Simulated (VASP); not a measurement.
Wanted: the native input for a VASP 6.6.1 run.

- Task: single point
- Functional: PBE
- Potentials or basis: VASP PAW PBE potentials, release 64 (Sc_sv, Al, As)
- Cutoff: 500 eV
- k mesh: 4 × 4 × 4
- Occupations: gaussian, width 0.1 eV
- Spin: no spin polarisation
- Dipole correction: no
- Further INCAR settings: ALGO = Normal; EDIFF = 1e-06; NBANDS = 30

The structure of ScAl3As4 lies in POSCAR:

```
ScAl3As4
1.0
    6.0710662232      0.0000000000      0.0000000000
    0.0000000000      3.8213788846      0.0000000000
   -0.1716768590      0.0000000000      6.6293243186
Sc Al As
1 3 4
Direct
    0.5000000000      0.5000000000      0.0000000000
    0.0000000000      0.5000000000      0.0000000000
    0.5000000000      0.0000000000      0.5000000000
    0.0000000000      0.0000000000      0.5000000000
    0.7492636877      0.5000000000      0.6600867185
    0.2507363123      0.5000000000      0.3399132815
    0.2294628664      0.0000000000      0.8300742563
    0.7705371336      0.0000000000      0.1699257437
```

The cell was generated, and may not be a known phase.

These files were run (other wordings do the same):

INCAR

```
PREC     = Accurate       # precision mode
ENCUT    = 500            # plane-wave cutoff, eV
EDIFF    = 1E-6           # SCF threshold, eV
ISMEAR   = 0              # smearing method
SIGMA    = 0.1            # smearing width, eV
LREAL    = False          # projectors in reciprocal space
LASPH    = True           # aspherical terms in the spheres
NELM     = 120            # most SCF steps
ALGO     = Normal         # electronic algorithm
ISIF     = 2              # what is computed and relaxed
LWAVE    = False          # write WAVECAR
LCHARG   = True           # write CHGCAR
GGA      = PE             # functional
LELF     = True           # ELF
LVHAR    = True         
NBANDS   = 30             # bands
GGA_COMPAT= False
```

KPOINTS

```
regular mesh
0
Gamma
  4 4 4
```

Potentials or basis: VASP PAW PBE potentials, release 64 (Sc_sv, Al, As).

Launch:

```bash
$ cat potpaw_PBE.64/Sc_sv/POTCAR potpaw_PBE.64/Al/POTCAR potpaw_PBE.64/As/POTCAR > POTCAR
$ mpirun -np 1 vasp_std > vasp.out
```

It gave:

```yaml
Pressure: 0.2 GPa
Largest_force: 0.040 eV/Å
Band_gap_on_the_k_mesh: zero (bands 20 and 21 overlap by 0.41 eV)
```

Caveat: the k points lie up to 0.41 Å⁻¹ apart; semilocal functionals underestimate gaps, and a narrow one can read as zero.

It took 2.1 min on 1 thread of Intel Xeon 8481C, on a shared host, peak memory 0.31 GiB.
